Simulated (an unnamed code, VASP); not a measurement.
## Two plane-wave programs on MgSe

```
Mg Se
1.0
     0.00000    2.58513    2.58513
     2.58513    0.00000    2.58513
     2.58513    2.58513    0.00000
Mg Se
1 1
Direct
  0.00000 0.00000 0.00000
  0.50000 0.50000 0.50000
```

Change from the starting cell: volume scaled by 0.827, to set the pressure.

Alike in both runs: task single point; functional PBE; k mesh 14 × 14 × 14; occupations fermi-dirac, width 0.08 eV; no spin polarisation.

```csv
,VASP,unnamed code
version,VASP 6.6.1,unnamed code
potentials or method,"VASP PAW PBE potentials, release 64 (Mg, Se)","PAW with the unnamed code's default frozen-core files, scalar-relativistic"
plane-wave cutoff (eV),600,420
valence electrons in the cell,8,26
```

```csv
,VASP,unnamed code,unnamed code less VASP
pressure (GPa),17.0,17.0,+0.06
```

The functional is the same, so the differences come from potentials, cutoffs and numerics. VASP's potentials hold 8 valence electrons a cell and the unnamed code's 26, so a difference there can come from the potentials and not from the codes.

Time and hardware:

|  | VASP | unnamed code |
| --- | --- | --- |
| wall time | not given | 3.2 s |
| run on | 1 core | 1 thread |
| processor | Intel Xeon 8259CL | Arm Neoverse V1 |
| launch command | `mpirun -np 1 vasp_std > vasp.out` | `dft run input.yaml --threads 1 --pin off --max-ram 3584MiB --backend cpu --events-out ev --progress --plain --runs-dir out` |

Each run was timed once on a host shared with other jobs, which can slow it. A run may also have computed things that aren't shown. The unnamed code was a development build. These times show the scale of the cost.
